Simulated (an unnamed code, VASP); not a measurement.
# Zr2O in VASP and in the unnamed code

```
Zr O
1.0
     0.00000    3.88177    3.88177
     3.88177    0.00000    3.88177
     3.88177    3.88177    0.00000
Zr O
4 2
Direct
  0.12500 0.12500 0.12500
  0.62500 0.12500 0.12500
  0.12500 0.12500 0.62500
  0.12500 0.62500 0.12500
  0.50000 0.50000 0.50000
  0.75000 0.75000 0.75000
```

Alike in both runs: functional PBE; k mesh 8 × 8 × 8; occupations gaussian, width 0.1 eV; no spin polarisation.

The unnamed code relaxed the structure, and its values are those at the end. VASP's run is a single point on that final structure, the one shown.

|  | VASP | unnamed code |
| --- | --- | --- |
| version | VASP 6.6.1 | unnamed code |
| potentials or method | VASP PAW PBE potentials, release 64 (Zr_sv, O) | scalar-relativistic, plane waves, PAW |
| plane-wave cutoff (eV) | 520 | 420 |
| valence electrons in the cell | 60 | 60 |

|  | VASP | unnamed code | unnamed code less VASP |
| --- | --- | --- | --- |
| gap on the k mesh at the Fermi level (eV) | none | none | - |
| pressure (GPa) | 0.1 | 0.0 | -0.07 |

A gap of «none» marks a metal or a gap that the smearing closes.

How long it took:

|  | VASP | unnamed code |
| --- | --- | --- |
| wall time | not given | 28 s |
| run on | 1 core | 1 thread |
| processor | AMD EPYC 7R13 (Zen 3) | Arm Neoverse V1 |
| launch command | `mpirun -np 1 vasp_std > vasp.out` | `dft run input.yaml --threads 1 --pin off --max-ram 2560MiB --backend cpu --events-out ev --progress --plain --runs-dir out` |

Each run was timed once on a host shared with other jobs, which can slow it. The unnamed code's time covers its whole relaxation, of 4 steps. The unnamed code was a development build.
